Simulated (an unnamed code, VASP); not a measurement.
# TaN: VASP beside the unnamed code

The input POSCAR:

```
TaN
1.0
    0.0000000000      2.1790013100      2.1790013100
    2.1790013100      0.0000000000      2.1790013100
    2.1790013100      2.1790013100      0.0000000000
Ta N
1 1
Direct
    0.5000000000      0.5000000000      0.5000000000
    0.0000000000      0.0000000000      0.0000000000
```

File INCAR.step1:

```
SYSTEM = TaN
  PREC = Accurate
  ENCUT = 770
  ISMEAR = -1
  SIGMA = 0.05
  LREAL = .False.
  LASPH = .True.
  NELM = 200
  LMAXMIX = 4
  LDAU = .True.
  LDAUTYPE = 2
  LDAUL = 2 -1
  LDAUU = 5 0
  LDAUJ = 0 0
  GGA = PE
  ALGO = Normal
  EDIFF = 1E-5
  LWAVE = .True.
  LCHARG = .False.
  GGA_COMPAT = .False.
  IBRION = 2
  ISIF = 3
  EDIFFG = -0.005
  NELMIN = 4
  NSW = 100
```

INCAR.step2

```
SYSTEM = TaN
  PREC = Accurate
  ENCUT = 770
  EDIFF = 1E-7
  ISMEAR = -1
  SIGMA = 0.05
  LREAL = .False.
  LASPH = .True.
  NELM = 200
  ALGO = Normal
  ISIF = 3
  LWAVE = .False.
  LCHARG = .False.
  LMAXMIX = 4
  LDAU = .True.
  LDAUTYPE = 2
  LDAUL = 2 -1
  LDAUU = 5 0
  LDAUJ = 0 0
  LDAUPRINT = 1
  METAGGA = R2SCAN
  LMIXTAU = .True.
  IBRION = 2
  NSW = 60
  EDIFFG = -0.01
  ISTART = 1
  GGA_COMPAT = .False.
  NELMIN = 4
```

KPOINTS

```
regular mesh
0
Gamma
  10 10 10
  0 0 0
```

Contents of input.yaml:

```yaml
crystal:
  lattice:
    - [0.0, 2.17900131, 2.17900131]
    - [2.17900131, 0.0, 2.17900131]
    - [2.17900131, 2.17900131, 0.0]
  atoms:
    - { symbol: Ta, position: [0.5, 0.5, 0.5] }
    - { symbol: "N", position: [0.0, 0.0, 0.0] }
hamiltonian:
  xc: r2scan
  pseudopotentials: { kind: paw }
  hubbard: { sites: [{ species: Ta, l: d, u_eff: 5.0 }] }
kpoints:
  mp_grid: { grid: [10, 10, 10] }
scf:
  occupations: { method: fermi_dirac, width: 0.05 }
output:
  forces: true
  stress: true
  eigenvalues: true
relax:
  f_tol: 0.01
  max_steps: 40
  cell: { stress_tol: 0.05 }
```

Alike in both runs: task relaxation of cell and atoms; functional r2SCAN; k mesh 10 × 10 × 10; occupations fermi-dirac, width 0.05 eV; no spin polarisation; Hubbard terms Ta d U = 5.0 eV.

|  | VASP | unnamed code |
| --- | --- | --- |
| version | VASP 6.6.1 | unnamed code |
| potentials or method | VASP PAW PBE potentials, release 64 (Ta_sv_GW, N) | unnamed-code PAW |
| plane-wave cutoff (eV) | 770 | 500 |
| valence electrons in the cell | 18 | 18 |

|  | VASP | unnamed code | unnamed code less VASP |
| --- | --- | --- | --- |
| gap on the k mesh at the Fermi level, each at its own relaxed structure (eV) | none | none | - |
| relaxed volume (Å³/atom) | 11.10 | 10.77 | -0.324 |
| relaxed length of the cell vector where the two differ most in proportion (Å) | 3.154 | 3.123 | -0.0310 |

VASP's potentials were made for PBE, not for r2SCAN. The programs project onto different local orbitals, so the same U acts differently, and such runs can settle in different states. A gap of «none» marks a metal or a gap that the smearing closes.

Neither program's run includes spin-orbit coupling. Noted on the unnamed code's run: the plane-wave basis is chosen anew once the cell has moved, so the energies of steps on either side of that aren't comparable.

Time and hardware:

|  | VASP | unnamed code |
| --- | --- | --- |
| wall time | not given | 6.7 s |
| run on | 1 core | 2 threads |
| processor | AMD EPYC 9R45 (Zen 5) | Arm Neoverse V2 |
| launch command | `mpirun -np 1 vasp_std > vasp.out` | `dft run input.yaml --threads 2 --pin off --max-ram 5632MiB --backend cpu --events-out ev --progress --plain --runs-dir out` |

Each time is that of a single run on a host shared with other jobs, which can slow it. The unnamed code's time covers its whole relaxation, of 5 steps. The unnamed code was a development build.
